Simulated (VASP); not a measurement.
# CdSb2C (I-42d) in VASP: single point with PBE

Aim: the single point of CdSb2C with PBE.

Everything below comes from runs of VASP 6.6.1. Logs are shortened: lines on timing, memory, paths and dates and some standing lists are left out, and cuts for length are marked.

## 1. The cell of the first run

The structure is tetragonal, space group I-42d (No. 122). The conventional cell has a = 6.144 Å, b = 6.144 Å, c = 10.297 Å, α = 90.00°, β = 90.00°, γ = 90.00°. Within 3.7 Å of Cd (site symmetry -4) lie 4 Sb at 2.84 Å. Sb (site symmetry 2) has 2 C at 2.27 Å and 2 Cd at 2.84 Å within 3.0 Å. C (site symmetry -4) has 4 Sb at 2.27 Å within 3.0 Å.

## 2. Single point, PBE

Input file INCAR:

```
SYSTEM = CdSb2C
ALGO = Normal ; EDIFF = 1E-6
ENCUT = 700 ; GGA = PE
GGA_COMPAT = .False. ; ISIF = 2
ISMEAR = -1 ; LASPH = .True.
LCHARG = .False. ; LREAL = .False.
LWAVE = .False. ; NBANDS = 64
NELM = 120 ; PREC = Accurate
SIGMA = 0.02
```

Input file KPOINTS:

```
k-points
0
Gamma
  6 6 6
  0 0 0
```

Input file POSCAR:

```
CdSb2C
1.0
   -3.0722058033      3.0722058033      5.1483790609
    3.0722058033     -3.0722058033      5.1483790609
    3.0722058033      3.0722058033     -5.1483790609
Cd Sb C
2 4 2
Direct
    0.0000000000      0.0000000000      0.0000000000
    0.7500000000      0.2500000000      0.5000000000
    0.3750000000      0.4524834671      0.5774834671
    0.2024834671      0.6250000000      0.0774834671
    0.8750000000      0.7975165329      0.4225165329
    0.5475165329      0.1250000000     -0.0774834671
    0.5000000000      0.5000000000      0.0000000000
    0.2500000000      0.7500000000      0.5000000000
```

Potentials or basis: VASP PAW PBE potentials, release 64 (Cd_sv_GW, Sb_d_GW, C).

Launch:

```bash
$ cat potpaw_PBE.64/Cd_sv_GW/POTCAR potpaw_PBE.64/Sb_d_GW/POTCAR potpaw_PBE.64/C/POTCAR > POTCAR
$ mpirun -np 1 vasp_std > vasp.out
```

OUTCAR:

```text
SYSTEM = CdSb2C
   EDIFF = 1E-6
   ENCUT = 700
   GGA = PE
   ISIF = 2
   ISMEAR = -1
   LASPH = .True.
   LREAL = .False.
   NELM = 120
   PREC = Accurate

 ion  position               nearest neighbor table
   1  0.000  0.000  0.000-   4 2.84   6 2.84   5 2.84   3 2.84
   2  0.750  0.250  0.500-   3 2.84   5 2.84   6 2.84   4 2.84
   3  0.375  0.452  0.577-   7 2.27   8 2.27   2 2.84   1 2.84
   4  0.202  0.625  0.077-   7 2.27   8 2.27   1 2.84   2 2.84
   5  0.875  0.798  0.423-   7 2.27   8 2.27   1 2.84   2 2.84
   6  0.548  0.125  0.923-   7 2.27   8 2.27   2 2.84   1 2.84
   7  0.500  0.500  0.000-   3 2.27   4 2.27   5 2.27   6 2.27
   8  0.250  0.750  0.500-   3 2.27   4 2.27   5 2.27   6 2.27

  LATTYP: Found a body centered tetragonal cell.
 ALAT       =     6.1444116066
 C/A-ratio  =     1.6757923754

  Lattice vectors:

 A1 = (  -3.0722058033,   3.0722058033,   5.1483790609)
 A2 = (   3.0722058033,  -3.0722058033,   5.1483790609)
 A3 = (   3.0722058033,   3.0722058033,  -5.1483790609)

Analysis of symmetry for initial positions (statically):
=====================================================================
 Subroutine PRICEL returns:
 Original cell was already a primitive cell.

 Routine SETGRP: Setting up the symmetry group for a
 body centered tetragonal supercell.

 Subroutine GETGRP returns: Found  8 space group operations
 (whereof  4 operations were pure point group operations)
 out of a pool of 16 trial point group operations.

The static configuration has the point symmetry S_4 .
 The point group associated with its full space group is D_2d.

Analysis of symmetry for dynamics (positions and initial velocities):
=====================================================================
 Subroutine PRICEL returns:
 Original cell was already a primitive cell.

 Routine SETGRP: Setting up the symmetry group for a
 body centered tetragonal supercell.

 Subroutine GETGRP returns: Found  8 space group operations
 (whereof  4 operations were pure point group operations)
 out of a pool of 16 trial point group operations.

The dynamic configuration has the point symmetry S_4 .
 The point group associated with its full space group is D_2d.

 Subroutine INISYM returns: Found  8 space group operations
 (whereof  4 operations are pure point group operations),
 and found     1 'primitive' translations

[... 109 lines left out ...]
   NSW    =      0    number of steps for IOM
   IBRION =     -1    ionic relax: 0-MD 1-quasi-New 2-CG
   NFREE  =      0    steps in history (QN), initial steepest desc. (CG)
   ISIF   =      2    stress and relaxation
   ISYM   =      2    0-nonsym 1-usesym 2-fastsym
   POTIM  = 0.5000    time-step for ionic-motion
   TEBEG  =    0.0;   TEEND  =   0.0 temperature during run
   PSTRESS=    0.0 pullay stress
   NELECT =     108.0000    total number of electrons
   NUPDOWN=      -1.0000    fix difference up-down
   EMIN   =  10.00;   EMAX   =-10.00  energy-range for DOS
   EFERMI =   0.00;   METHOD = LEGACY
   ISMEAR =    -1;   SIGMA  =   0.02  broadening in eV -4-tet -1-fermi 0-gaus
   EFERMI_NEDOS =   21; number of points for ismear=-14 and -15
   IALGO  =     38    algorithm
   IMIX   =      4    mixing-type and parameters
     AMIX     =   0.40;   BMIX     =  1.00
     AMIX_MAG =   1.60;   BMIX_MAG =  1.00
  volume/ion in A,a.u.               =      24.30       163.96
  Fermi-wavevector in a.u.,A,eV,Ry     =   1.345878  2.543341 24.645426  1.811388
  Thomas-Fermi vector in A             =   2.473755
   LORBIT       =      0    0 simple, 1 ext, 2 COOP (PROOUT), +10 PAW based schemes
   GGA     = PE    functional components
   LHFCALC =     F    Hartree Fock is set to
   AEXX    =    0.0000 exact exchange contribution
   IVDW    =     0    specifies the selected vdW correction
   LEPSILON=     F    determine dielectric tensor
   LRPA    =     F    only Hartree local field effects (RPA)
 non-spin polarized calculation
  energy-cutoff  :      700.00
  volume of cell :      194.37
 maximum number of plane-waves:      8218
 NGX is ok and might be reduce to    60

 number of electron     108.0000008 magnetization

 Free energy of the ion-electron system (eV)
  ---------------------------------------------------
  ext. energy  EPLUGINS =         0.00000000
  ---------------------------------------------------
  free energy    TOTEN  =       -31.07631507 eV

  energy without entropy =      -31.07623864  energy(sigma->0) =      -31.07627685

 E-fermi :   4.8295     XC(G=0):  -9.8828

 val. band max:        4.7135648015   @ k =  -0.1667   0.3333   0.1667
 cond. band min:       4.8949979535   @ k =   0.0000   0.0000   0.0000
 fundamental gap:      0.1814331519
 Fermi energy:         4.8294657733

 k-point     1 :       0.0000    0.0000    0.0000
  band No.  band energies     occupation
      1     -98.0044      2.00000
      2     -98.0044      2.00000
      3     -59.0794      2.00000
      4     -59.0791      2.00000
      5     -59.0314      2.00000
      6     -59.0314      2.00000
[... 1597 lines left out ...]
     63       9.1666      0.00000
     64       9.4860      0.00000

 [... further k-points ...]

------------------------ aborting loop because EDIFF is reached ----------------------------------------

  FORCE on cell =-STRESS in cart. coord.  units (eV):
  Direction    XX          YY          ZZ          XY          YZ          ZX
  --------------------------------------------------------------------------------------
  -------------------------------------------------------------------------------------
  Total        0.0729653      0.0729653     -0.0000168      0.0000000      0.0000000      0.0000000
  in kB        0.6014446      0.6014446     -0.0001385      0.0000000      0.0000000      0.0000000
  external PRESSURE =       0.4009169 kB  Pullay stress =       0.0000000 kB

 VOLUME and BASIS-vectors are now :
 -----------------------------------------------------------------------------
  energy-cutoff  :      700.00
  volume of cell :      194.37
      direct lattice vectors                 reciprocal lattice vectors
    -3.072205803  3.072205803  5.148379061     0.000000000  0.162749514  0.097117946
     3.072205803 -3.072205803  5.148379061     0.162749514  0.000000000  0.097117946
     3.072205803  3.072205803 -5.148379061     0.162749514  0.162749514  0.000000000

 POSITION                                       TOTAL-FORCE (eV/Angst)
 -----------------------------------------------------------------------------------
      0.00000      0.00000      0.00000        -0.000000      0.000000      0.000000
      0.00000      3.07221      2.57419        -0.000000     -0.000000      0.000000
      2.01219      1.53610      1.28709        -0.001847      0.000000     -0.000000
      1.53610     -1.06001      3.86128        -0.000000     -0.001847     -0.000000
      1.06001      1.53610      6.43547         0.001847      0.000000      0.000000
      1.53610      4.13222     -1.28709        -0.000000      0.001847      0.000000
      0.00000      0.00000      5.14838        -0.000000     -0.000000      0.000000
      3.07221      0.00000      2.57419        -0.000000     -0.000000      0.000000
 -----------------------------------------------------------------------------------
    total drift:                                0.000001      0.000001      0.000001

  FREE ENERGIE OF THE ION-ELECTRON SYSTEM (eV)
  ---------------------------------------------------
  free  energy   TOTEN  =       -31.0763150656 eV

  energy  without entropy=      -31.0762386361  energy(sigma->0) =      -31.07627685
```

Wall time 32 min (1 thread of Intel Xeon Platinum 8259CL at 2.50GHz (Skylake/Cascade Lake), shared host); peak memory 0.89 GiB.

What came out:

```
Free energy            : -31.0763 eV
Pressure               : 0.0 GPa
Band gap on the k mesh : 0.18 eV (least direct gap 0.45 eV)
```

Caveat: semilocal functionals underestimate gaps, and a narrow one can read as zero; spin-orbit coupling is left out, which moves the levels of the heavy elements. A k mesh can miss the band edges.
